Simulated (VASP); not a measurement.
# Al3Ni5 (P1) in VASP: single point with PBEsol

Aim: the single point of Al3Ni5 with PBEsol.

Everything below comes from runs of VASP 6.6.1. Logs are shortened: lines on timing, memory, paths and dates and some standing lists are left out, and cuts for length are marked.

### Step 1. The cell of the first run

The typed cell holds 8 atoms: a = 4.947 Å, b = 4.947 Å, c = 3.720 Å, α = 90.00°, β = 90.00°, γ = 96.53°.

### Step 2. Single point, PBEsol (atoms moved at random)

Contents of INCAR:

```
  PREC = Accurate
  ENCUT = 520
  EDIFF = 1E-6
  ISMEAR = 0
  SIGMA = 0.15
  LREAL = F
  LASPH = T
  NELM = 60
  ALGO = Fast
  ISIF = 2
  LWAVE = F
  LCHARG = T
  GGA = PS
  LELF = T
  LVHAR = T
  NBANDS = 40
```

Contents of KPOINTS:

```
Automatic mesh
0
Gamma
  8 8 10
```

Contents of POSCAR:

```
Al3Ni5
1.0
    3.2933322733     -3.6919375996      0.0000000000
    3.2933322733      3.6919375996      0.0000000000
    0.0000000000      0.0000000000      3.7203545688
Al Ni
3 5
Direct
    0.5031666385      0.4991577663      0.0217283478
    0.7876167867      0.2011343299      0.5079474747
    0.2107002529      0.7834238599      0.5108830109
   -0.0033341005      0.0040142301     -0.0018701835
    0.0008325061      0.4984341479      0.0072826017
    0.4997233860      0.0004653462     -0.0223696706
    0.2614223969      0.2764042667      0.5039969148
    0.7398721333      0.7369660531      0.4724015042
```

Potentials or basis: VASP PAW PBE potentials, release 64 (Al, Ni).

Command:

```bash
> cat potpaw_PBE.64/Al/POTCAR potpaw_PBE.64/Ni/POTCAR > POTCAR
> mpirun -np 1 vasp_std > vasp.out
```

OUTCAR:

```text
PREC = Accurate
   ENCUT = 520
   EDIFF = 1E-6
   ISMEAR = 0
   LREAL = F
   LASPH = T
   NELM = 60
   ISIF = 2
   GGA = PS

 ion  position               nearest neighbor table
   1  0.503  0.499  0.022-   8 2.29   7 2.36   7 2.46   5 2.46   6 2.47   5 2.49   6 2.49   8 2.57
                             3 2.80   2 2.81   3 2.85   2 2.88
   2  0.788  0.201  0.508-   8 2.29   7 2.33   4 2.36   6 2.40   4 2.42   5 2.52   5 2.53   6 2.57
                             7 2.67   8 2.69   1 2.81   1 2.88   3 3.10   3 3.33   3 3.36
   3  0.211  0.783  0.511-   8 2.32   4 2.42   6 2.42   7 2.42   5 2.48   4 2.49   5 2.50   7 2.55
                             6 2.60   8 2.66   1 2.80   1 2.85   2 3.10   2 3.33   2 3.36
   4  0.997  0.004  0.998-   2 2.36   2 2.42   3 2.42   5 2.44   6 2.46   8 2.47   6 2.49   3 2.49
                             5 2.50   7 2.55   7 2.58   8 2.61
   5  0.001  0.498  0.007-   4 2.44   1 2.46   3 2.48   1 2.49   3 2.50   4 2.50   2 2.52   2 2.53
                             8 2.53   7 2.57   7 2.59   8 2.71
   6  0.500  0.000  0.978-   2 2.40   3 2.42   4 2.46   1 2.47   1 2.49   4 2.49   2 2.57   7 2.59
                             3 2.60   8 2.62   8 2.65   7 2.73
   7  0.261  0.276  0.504-   2 2.33   1 2.36   3 2.42   1 2.46   3 2.55   4 2.55   5 2.57   4 2.58
                             5 2.59   6 2.59   2 2.67   6 2.73
   8  0.740  0.737  0.472-   2 2.29   1 2.29   3 2.32   4 2.47   5 2.53   1 2.57   4 2.61   6 2.62
                             6 2.65   3 2.66   2 2.69   5 2.71

  LATTYP: Found a base centered orthorhombic cell.
 ALAT       =     6.5866645466
 B/A-ratio  =     1.1210340449
 C/A-ratio  =     0.5648313410

  Lattice vectors:

 A1 = (   3.2933322733,  -3.6919375996,   0.0000000000)
 A2 = (   3.2933322733,   3.6919375996,   0.0000000000)
 A3 = (   0.0000000000,   0.0000000000,   3.7203545688)

Analysis of symmetry for initial positions (statically):
=====================================================================
 Subroutine PRICEL returns:
 Original cell was already a primitive cell.

 Routine SETGRP: Setting up the symmetry group for a
 base centered orthorhombic supercell.

 Subroutine GETGRP returns: Found  1 space group operations
 (whereof  1 operations were pure point group operations)
 out of a pool of  8 trial point group operations.

The static configuration has the point symmetry C_1 .

Analysis of symmetry for dynamics (positions and initial velocities):
=====================================================================
 Subroutine PRICEL returns:
 Original cell was already a primitive cell.

 Routine SETGRP: Setting up the symmetry group for a
 base centered orthorhombic supercell.

[... 122 lines left out ...]
   ISIF   =      2    stress and relaxation
   ISYM   =      2    0-nonsym 1-usesym 2-fastsym
   POTIM  = 0.5000    time-step for ionic-motion
   TEBEG  =    0.0;   TEEND  =   0.0 temperature during run
   PSTRESS=    0.0 pullay stress
   NELECT =      59.0000    total number of electrons
   NUPDOWN=      -1.0000    fix difference up-down
   EMIN   =  10.00;   EMAX   =-10.00  energy-range for DOS
   EFERMI =   0.00;   METHOD = LEGACY
   ISMEAR =     0;   SIGMA  =   0.15  broadening in eV -4-tet -1-fermi 0-gaus
   EFERMI_NEDOS =   21; number of points for ismear=-14 and -15
   IALGO  =     68    algorithm
   IMIX   =      4    mixing-type and parameters
     AMIX     =   0.40;   BMIX     =  1.00
     AMIX_MAG =   1.60;   BMIX_MAG =  1.00
  volume/ion in A,a.u.               =      11.31        76.32
  Fermi-wavevector in a.u.,A,eV,Ry     =   1.419681  2.682808 27.422461  2.015494
  Thomas-Fermi vector in A             =   2.540676
   LORBIT       =      0    0 simple, 1 ext, 2 COOP (PROOUT), +10 PAW based schemes
   GGA     = PS    functional components
   LHFCALC =     F    Hartree Fock is set to
   AEXX    =    0.0000 exact exchange contribution
   IVDW    =     0    specifies the selected vdW correction
   LEPSILON=     F    determine dielectric tensor
   LRPA    =     F    only Hartree local field effects (RPA)
 non-spin polarized calculation
 RMM-DIIS sequential band-by-band and
 Gauss-broadening in eV      SIGMA  =   0.15
  energy-cutoff  :      520.00
  volume of cell :       90.47
 maximum number of plane-waves:      2461
 NGX is ok and might be reduce to    40

 number of electron      59.0000001 magnetization

 Free energy of the ion-electron system (eV)
  ---------------------------------------------------
  ext. energy  EPLUGINS =         0.00000000
  ---------------------------------------------------
  free energy    TOTEN  =       -47.28049243 eV

  energy without entropy =      -47.23885090  energy(sigma->0) =      -47.25967166

 E-fermi :  10.0894     XC(G=0): -12.6167

 val. band max:       10.0852575244   @ k =   0.1250   0.0000   0.2000
 cond. band min:      10.0899658969   @ k =   0.0000   0.5000  -0.2000
 fundamental gap:      0.0047083725
 Fermi energy:        10.0894224678

 k-point     1 :       0.0000    0.0000    0.0000
  band No.  band energies     occupation
      1      -0.7807      2.00000
      2       3.9871      2.00000
      3       4.0699      2.00000
      4       5.0156      2.00000
      5       5.5763      2.00000
      6       5.7608      2.00000
[... 1021 lines left out ...]
     39      16.9693      0.00000
     40      17.2874      0.00000

 [... further k-points ...]
[... 5 lines left out ...]
  --------------------------------------------------------------------------------------
  -------------------------------------------------------------------------------------
  Total        2.1576511      1.3306825      0.7474387     -0.1411593      0.0730838      0.4087845
  in kB       38.2109264     23.5657243     13.2367679     -2.4998601      1.2942779      7.2393697
  external PRESSURE =      25.0044729 kB  Pullay stress =       0.0000000 kB

 VOLUME and BASIS-vectors are now :
 -----------------------------------------------------------------------------
  energy-cutoff  :      520.00
  volume of cell :       90.47
      direct lattice vectors                 reciprocal lattice vectors
     3.293332273 -3.691937600  0.000000000     0.151821911 -0.135430241  0.000000000
     3.293332273  3.691937600  0.000000000     0.151821911  0.135430241  0.000000000
     0.000000000  0.000000000  3.720354569     0.000000000  0.000000000  0.268791585

 POSITION                                       TOTAL-FORCE (eV/Angst)
 -----------------------------------------------------------------------------------
      3.30099     -0.01480      0.08084        -0.131293      0.043938     -1.173755
      3.25629     -2.16526      1.88974         0.350188      1.498140     -0.366694
      3.27398      2.11446      1.90067         0.386489     -0.743013     -0.385237
      3.29557     -3.66481      3.71340         0.086588     -0.468675      0.129822
      1.64425      1.83711      0.02709         0.065597      0.127452     -0.143852
      1.64729     -1.84323      3.63713        -0.147541      0.103930      0.657793
      1.77124      0.05531      1.87505         0.670085     -0.510445      0.171806
      4.86372     -0.01073      1.75750        -1.280114     -0.051327      1.110115
 -----------------------------------------------------------------------------------
    total drift:                                0.000099      0.000678      0.000115

  FREE ENERGIE OF THE ION-ELECTRON SYSTEM (eV)
  ---------------------------------------------------
  free  energy   TOTEN  =       -47.2804924251 eV

  energy  without entropy=      -47.2388509013  energy(sigma->0) =      -47.25967166
```

stdout:

```text
POSCAR found type information on POSCAR AlNi
 POSCAR found :  2 types and       8 ions
 scaLAPACK will be used
 -----------------------------------------------------------------------------
|                                                                             |
|                                                                             |
|     You enforced a specific xc type in the INCAR file but a different       |
|     I HOPE YOU KNOW WHAT YOU ARE DOING!                                     |
|                                                                             |
 -----------------------------------------------------------------------------

 LDA part: xc-table for (Slater+PW92), standard interpolation
 POSCAR, INCAR and KPOINTS ok, starting setup
 FFT: planning ... GRIDC
 FFT: planning ... GRID_SOFT
 FFT: planning ... GRID
 WAVECAR not read
 entering main loop
```

Wall time 34 min (1 thread of Intel Xeon 8259CL, shared host); peak memory 0.86 GiB.

Results:

- Free energy: -47.2805 eV
- Pressure: 2.5 GPa
- Largest force: 1.695 eV/Å
- Band gap on the k mesh: zero (an odd number of electrons rules out a gap without spin polarisation)

Forces in eV/Å, atoms in the order of the input:
```
Al  -0.131  0.044 -1.174
Al   0.350  1.498 -0.367
Al   0.386 -0.743 -0.385
Ni   0.087 -0.469  0.130
Ni   0.066  0.127 -0.144
Ni  -0.148  0.104  0.658
Ni   0.670 -0.510  0.172
Ni  -1.280 -0.051  1.110
```

Caveat: the cell differs from its parent crystal (atoms moved at random); the PAW data sets were made with another functional, which shifts forces and pressure a little. Spin polarisation is off, so any magnetic state and its effect on volume and gap are missing.
